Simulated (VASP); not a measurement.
# Ge (Fd-3m) in VASP: a series of runs

The runs below take Ge through single point, with PBEsol.

Everything below comes from runs of VASP 6.6.1. Logs are shortened: lines on timing, memory, paths and dates and some standing lists are left out, and cuts for length are marked.

**What was measured.**

From “Electronic and optical properties of SixGe1-x-ySny alloys lattice-matched to Ge”, 2021, arxiv:2109.02782, for a bulk crystal of Ge at 300 K: band gap 0.807 eV (direct).

The results are compared with them further down.

## 1. The cell of the first run

The structure is cubic, space group Fd-3m (No. 227). The conventional cell has a = 5.676 Å, b = 5.676 Å, c = 5.676 Å, α = 90.00°, β = 90.00°, γ = 90.00°. Ge (site symmetry -43m) has 4 Ge at 2.46 Å within 3.2 Å.

## 2. Single point, PBEsol

File INCAR:

```
PREC = Accurate
ENCUT = 520
EDIFF = 1E-7
ISMEAR = 0
SIGMA = 0.15
LREAL = F
LASPH = T
NELM = 80
ALGO = Normal
ISIF = 2
LWAVE = F
LCHARG = F
GGA = PS
NBANDS = 51
```

File KPOINTS:

```
regular mesh
0
Gamma
  13 13 5
```

File POSCAR:

```
Ge
1.0
    2.8378806839     -2.8378806839      0.0000000000
    2.8378806839      0.0000000000     -2.8378806839
    5.6757613678      5.6757613678      5.6757613678
Ge
6
Direct
    0.6666666667      0.6666666667      0.8333333333
    1.0000000000      0.0000000000      0.5000000000
    0.3333333333      0.3333333333      0.1666666667
    0.6666666667      0.6666666667      0.0833333333
    1.0000000000      1.0000000000      0.7500000000
    0.3333333333      0.3333333333      0.4166666667
```

Potentials or basis: VASP PAW PBE potentials, release 64 (Ge_d).

Run with:

```console
> cat potpaw_PBE.64/Ge_d/POTCAR > POTCAR
> mpirun -np 1 vasp_std > vasp.out
```

OUTCAR:

```text
PREC = Accurate
   ENCUT = 520
   EDIFF = 1E-7
   ISMEAR = 0
   LREAL = F
   LASPH = T
   NELM = 80
   ISIF = 2
   GGA = PS

 ion  position               nearest neighbor table
   1  0.667  0.667  0.833-   5 2.46   4 2.46   5 2.46   5 2.46
   2  0.000  0.000  0.500-   6 2.46   5 2.46   6 2.46   6 2.46
   3  0.333  0.333  0.167-   6 2.46   4 2.46   4 2.46   4 2.46
   4  0.667  0.667  0.083-   1 2.46   3 2.46   3 2.46   3 2.46
   5  0.000  0.000  0.750-   1 2.46   1 2.46   2 2.46   1 2.46
   6  0.333  0.333  0.417-   2 2.46   2 2.46   3 2.46   2 2.46

  LATTYP: Found a hexagonal cell.
 ALAT       =     4.0133693516
 C/A-ratio  =     2.4494897428

  Lattice vectors:

 A1 = (  -2.8378806839,   0.0000000000,   2.8378806839)
 A2 = (   2.8378806839,  -2.8378806839,   0.0000000000)
 A3 = (   5.6757613678,   5.6757613678,   5.6757613678)

Analysis of symmetry for initial positions (statically):
=====================================================================
 Subroutine PRICEL returns following result:

  LATTYP: Found a face centered cubic cell.
 ALAT       =     5.6757613675

  Lattice vectors:

 A1 = (  -2.8378806839,  -2.8378806836,   0.0000000003)
 A2 = (   0.0000000000,  -2.8378806830,   2.8378806848)
 A3 = (  -2.8378806839,   0.0000000000,   2.8378806839)

   3 primitive cells build up your supercell.

 Routine SETGRP: Setting up the symmetry group for a
 hexagonal supercell.

 Subroutine GETGRP returns: Found 12 space group operations
 (whereof  6 operations were pure point group operations)
 out of a pool of 24 trial point group operations.

The static configuration has the point symmetry C_3v.
 The point group associated with its full space group is D_3d.

Analysis of symmetry for dynamics (positions and initial velocities):
=====================================================================
 Subroutine PRICEL returns following result:

  LATTYP: Found a face centered cubic cell.
 ALAT       =     5.6757613675

  Lattice vectors:

 A1 = (  -2.8378806839,  -2.8378806836,   0.0000000003)
 A2 = (   0.0000000000,  -2.8378806830,   2.8378806848)
 A3 = (  -2.8378806839,   0.0000000000,   2.8378806839)

   3 primitive cells build up your supercell.

 Routine SETGRP: Setting up the symmetry group for a
 hexagonal supercell.

 Subroutine GETGRP returns: Found 12 space group operations
 (whereof  6 operations were pure point group operations)
 out of a pool of 24 trial point group operations.

The dynamic configuration has the point symmetry C_3v.
 The point group associated with its full space group is D_3d.

 Subroutine INISYM returns: Found 12 space group operations
 (whereof  6 operations are pure point group operations),
 and found     3 'primitive' translations

----------------------------------------------------------------------------------------

                                     Primitive cell

  volume of cell :      45.7101

  direct lattice vectors                    reciprocal lattice vectors
    -2.837880684 -2.837880684  0.000000000    -0.176187816 -0.176187816 -0.176187816
     0.000000000 -2.837880683  2.837880685     0.176187816 -0.176187816  0.176187816
    -2.837880684  0.000000000  2.837880684    -0.176187816  0.176187816  0.176187816

  length of vectors
     4.013369351  4.013369352  4.013369352     0.305166249  0.305166249  0.305166249

  position of ions in fractional coordinates (direct lattice)
     0.500000000  0.500000000  0.500000000
     0.750000000  0.750000000  0.750000000

  ion indices of the primitive-cell ions
   primitive index   ion index
                 1           1
                 2           4

----------------------------------------------------------------------------------------

 KPOINTS: regular mesh

Automatic generation of k-mesh.
 Grid dimensions read from file:
 generate k-points for:   13   13    5

 Generating k-lattice:

  Cartesian coordinates                     Fractional coordinates (reciprocal lattice)
     0.009035273 -0.018070545  0.009035273     0.076923077  0.000000000  0.000000000
     0.009035273  0.009035273 -0.018070545     0.000000000  0.076923077  0.000000000
     0.011745854  0.011745854  0.011745854     0.000000000  0.000000000  0.200000000

  Length of vectors
     0.022131808  0.022131808  0.020344417

  Shift w.r.t. Gamma in fractional coordinates (k-lattice)
     0.000000000  0.000000000  0.000000000

 Subroutine IBZKPT returns following result:
 ===========================================

 Found     91 irreducible k-points:

 Following reciprocal coordinates:
            Coordinates               Weight
  0.000000  0.000000  0.000000      1.000000
  0.076923  0.000000  0.000000      6.000000
  0.153846  0.000000  0.000000      6.000000
  0.230769  0.000000  0.000000      6.000000
  0.307692  0.000000  0.000000      6.000000
  0.384615  0.000000  0.000000      6.000000
[... 16 lines left out ...]
  0.076923  0.000000  0.200000      6.000000
  0.076923  0.076923  0.200000      6.000000
 [... further k-points ...]
   k-points           NKPTS =     91   k-points in BZ     NKDIM =     91   number of bands    NBANDS=     51
   number of dos      NEDOS =    301   number of ions     NIONS =      6
   total plane-waves  NPLWV =  72000
   dimension x,y,z NGX =    30 NGY =   30 NGZ =   80
   dimension x,y,z NGXF=    60 NGYF=   60 NGZF=  160
   ions per type =               6
   NGX,Y,Z   is equivalent  to a cutoff of  12.43, 12.43, 13.53 a.u.
   NGXF,Y,Z  is equivalent  to a cutoff of  24.85, 24.85, 27.06 a.u.
 SYSTEM =  unknown system
   PREC   = accura    normal or accurate (medium, high low for compatibility)
   ISTART =      0    job   : 0-new  1-cont  2-samecut
   ICHARG =      2    charge: 1-file 2-atom 10-const
   ISPIN  =      1    spin polarized calculation?
   LNONCOLLINEAR =      F non collinear calculations
   LSORBIT =      F    spin-orbit coupling
   LASPH  =      T    aspherical Exc in radial PAW
   ENCUT  =  520.0 eV  38.22 Ry    6.18 a.u.   7.46  7.46 18.28*2*pi/ulx,y,z
   NELM   =     80;   NELMIN=  2; NELMDL= -5     # of ELM steps
   EDIFF  = 0.1E-06   stopping-criterion for ELM
   LREAL  =      F    real-space projection
   EDIFFG = 0.1E-05   stopping-criterion for IOM
   NSW    =      0    number of steps for IOM
   IBRION =     -1    ionic relax: 0-MD 1-quasi-New 2-CG
   NFREE  =      0    steps in history (QN), initial steepest desc. (CG)
   ISIF   =      2    stress and relaxation
   ISYM   =      2    0-nonsym 1-usesym 2-fastsym
   POTIM  = 0.5000    time-step for ionic-motion
   TEBEG  =    0.0;   TEEND  =   0.0 temperature during run
   PSTRESS=    0.0 pullay stress
   NELECT =      84.0000    total number of electrons
   NUPDOWN=      -1.0000    fix difference up-down
   EMIN   =  10.00;   EMAX   =-10.00  energy-range for DOS
   EFERMI =   0.00;   METHOD = LEGACY
   ISMEAR =     0;   SIGMA  =   0.15  broadening in eV -4-tet -1-fermi 0-gaus
   EFERMI_NEDOS =   21; number of points for ismear=-14 and -15
   IALGO  =     38    algorithm
   IMIX   =      4    mixing-type and parameters
     AMIX     =   0.40;   BMIX     =  1.00
     AMIX_MAG =   1.60;   BMIX_MAG =  1.00
  volume/ion in A,a.u.               =      22.86       154.23
  Fermi-wavevector in a.u.,A,eV,Ry     =   1.390348  2.627376 26.300964  1.933066
  Thomas-Fermi vector in A             =   2.514291
   LORBIT       =      0    0 simple, 1 ext, 2 COOP (PROOUT), +10 PAW based schemes
   GGA     = PS    functional components
   LHFCALC =     F    Hartree Fock is set to
   AEXX    =    0.0000 exact exchange contribution
   IVDW    =     0    specifies the selected vdW correction
   LEPSILON=     F    determine dielectric tensor
   LRPA    =     F    only Hartree local field effects (RPA)
 non-spin polarized calculation
 Gauss-broadening in eV      SIGMA  =   0.15
  energy-cutoff  :      520.00
  volume of cell :      137.13
 maximum number of plane-waves:      3725
 NGX is ok and might be reduce to    30

 number of electron      84.0000056 magnetization

 Free energy of the ion-electron system (eV)
  ---------------------------------------------------
  ext. energy  EPLUGINS =         0.00000000
  ---------------------------------------------------
  free energy    TOTEN  =       -29.62443150 eV

  energy without entropy =      -29.62267549  energy(sigma->0) =      -29.62355349

 E-fermi :   4.8094     XC(G=0): -10.0840

 val. band max:        4.7687233124   @ k =   0.0000   0.0000   0.0000
 cond. band min:       4.8720554230   @ k =   0.0000   0.0000   0.4000
 fundamental gap:      0.1033321106
 Fermi energy:         4.8093629894

 k-point     1 :       0.0000    0.0000    0.0000
  band No.  band energies     occupation
      1     -20.0028      2.00000
      2     -20.0028      2.00000
      3     -20.0028      2.00000
      4     -20.0028      2.00000
      5     -19.9813      2.00000
      6     -19.9812      2.00000
[... 43 lines left out ...]
     50       8.5093      0.00000
     51       8.5093      0.00000

 k-point     2 :       0.0769    0.0000    0.0000
  band No.  band energies     occupation
      1     -20.0085      2.00000
      2     -20.0066      2.00000
      3     -20.0048      2.00000
      4     -20.0015      2.00000
      5     -19.9850      2.00000
      6     -19.9836      2.00000
[... 43 lines left out ...]
     50       8.4746      0.00000
     51       8.6222      0.00000

 k-point     3 :       0.1538    0.0000    0.0000
  band No.  band energies     occupation
      1     -20.0147      2.00000
      2     -20.0125      2.00000
      3     -20.0107      2.00000
      4     -20.0033      2.00000
      5     -19.9924      2.00000
      6     -19.9886      2.00000
[... 43 lines left out ...]
     50       8.7763      0.00000
     51       8.8538      0.00000
[... 1027 lines left out ...]
 k-point    23 :       0.0769    0.0000    0.2000
  band No.  band energies     occupation
      1     -20.0082      2.00000
      2     -20.0074      2.00000
      3     -20.0048      2.00000
      4     -19.9981      2.00000
      5     -19.9880      2.00000
      6     -19.9847      2.00000
[... 43 lines left out ...]
     50       8.5177      0.00000
     51       8.5859      0.00000

 k-point    24 :       0.0769    0.0769    0.2000
  band No.  band energies     occupation
      1     -20.0106      2.00000
      2     -20.0041      2.00000
      3     -20.0041      2.00000
      4     -20.0001      2.00000
      5     -19.9862      2.00000
      6     -19.9840      2.00000
[... 43 lines left out ...]
     50       8.2714      0.00000
     51       8.5743      0.00000

 [... further k-points ...]

------------------------ aborting loop because EDIFF is reached ----------------------------------------

  FORCE on cell =-STRESS in cart. coord.  units (eV):
  Direction    XX          YY          ZZ          XY          YZ          ZX
  --------------------------------------------------------------------------------------
  -------------------------------------------------------------------------------------
  Total       -0.0569640     -0.0569640     -0.0569640     -0.0024724     -0.0024724     -0.0024724
  in kB       -0.6655444     -0.6655444     -0.6655444     -0.0288867     -0.0288867     -0.0288867
  external PRESSURE =      -0.6655444 kB  Pullay stress =       0.0000000 kB

 VOLUME and BASIS-vectors are now :
 -----------------------------------------------------------------------------
  energy-cutoff  :      520.00
  volume of cell :      137.13
      direct lattice vectors                 reciprocal lattice vectors
     2.837880684 -2.837880684  0.000000000     0.117458544 -0.234917088  0.117458544
     2.837880684  0.000000000 -2.837880684     0.117458544  0.117458544 -0.234917088
     5.675761368  5.675761368  5.675761368     0.058729272  0.058729272  0.058729272

 POSITION                                       TOTAL-FORCE (eV/Angst)
 -----------------------------------------------------------------------------------
      8.51364      2.83788      2.83788        -0.000951     -0.000951     -0.000951
      2.83788      2.83788      2.83788        -0.000951     -0.000951     -0.000951
      2.83788      0.00000      0.00000        -0.000951     -0.000951     -0.000951
      4.25682     -1.41894     -1.41894         0.000951      0.000951      0.000951
      4.25682      4.25682      4.25682         0.000951      0.000951      0.000951
      4.25682      1.41894      1.41894         0.000951      0.000951      0.000951
 -----------------------------------------------------------------------------------
    total drift:                                0.000000      0.000000      0.000000

  FREE ENERGIE OF THE ION-ELECTRON SYSTEM (eV)
  ---------------------------------------------------
  free  energy   TOTEN  =       -29.6244314997 eV

  energy  without entropy=      -29.6226754889  energy(sigma->0) =      -29.62355349
```

Run time: 9 min. Hardware: 1 thread of Intel Xeon Platinum 8375C at 2.90GHz (Ice Lake), shared host; peak memory 0.54 GiB.

Results:

```yaml
Free_energy: -29.6244 eV
Pressure: -0.1 GPa
Band_gap_on_the_k_mesh: zero (filled and empty bands touch)
```

Caveat: semilocal functionals underestimate gaps, and a narrow one can read as zero; the PAW data sets were made with another functional, which shifts forces and pressure a little.

## 3. Single point, PBEsol

File INCAR:

```
  ALGO = Normal
  EDIFF = 1E-6
  ENCUT = 500
  GGA = PS
  GGA_COMPAT = F
  ISIF = 2
  ISMEAR = 0
  LASPH = T
  LCHARG = F
  LREAL = F
  LWAVE = F
  NBANDS = 21
  NELM = 120
  PREC = Accurate
  SIGMA = 0.1
```

File KPOINTS:

```
k-points
0
Gamma
  14 14 14
```

File POSCAR:

```
Ge
1.0
    0.0000000000      2.8378806839      2.8378806839
    2.8378806839      0.0000000000      2.8378806839
    2.8378806839      2.8378806839      0.0000000000
Ge
2
Direct
    0.5000000000      0.5000000000      0.5000000000
    0.7500000000      0.7500000000      0.7500000000
```

Potentials or basis: VASP PAW PBE potentials, release 64 (Ge_d).

Run with:

```console
> cat potpaw_PBE.64/Ge_d/POTCAR > POTCAR
> mpirun -np 1 vasp_std > vasp.out
```

Run time: 65 s. Hardware: 1 thread of Intel Xeon (Emerald Rapids), shared host; peak memory 0.22 GiB.

It converged, with:

* Free energy: -9.8743 eV
* Pressure: -0.5 GPa
* Band gap on the k mesh: zero (filled and empty bands touch)

Levels at points of the mesh, in eV from the Fermi level:
```
           k point  band 11  band 12  band 13  band 14  band 15  band 16  band 17  band 18
(0.00, 0.00, 0.00)   -12.74    -0.11    -0.02    -0.02    -0.02     2.51     2.51     2.51
(0.50, 0.00, 0.00)   -10.67    -7.60    -1.41    -1.41     0.08     3.69     3.69     6.94
(0.50, 0.50, 0.00)    -8.88    -8.88    -3.07    -3.07     0.66     0.66     9.39     9.39
```

Caveat: semilocal functionals underestimate gaps, and a narrow one can read as zero; the PAW data sets were made with another functional, which shifts forces and pressure a little.

## 4. How close it comes

Step 3. Against the measured gap of Ge, 0.807 eV (direct; 300 K; “Electronic and optical properties of SixGe1-x-ySny alloys lattice-matched to Ge”, 2021, arxiv:2109.02782), the calculated 0.00 eV is off by -0.81 eV. 3 values of this kind are on record (0.666 to 0.807 eV); this one was drawn at random among those near their median. Spin-orbit coupling on Ge is left out. The value is that of PBEsol on a finite k mesh, which can miss the band edges, without temperature or zero-point motion. Semilocal functionals fall short of measured gaps as a rule.

The gap in the log of VASP goes by the Fermi energy; the results here count the filled bands.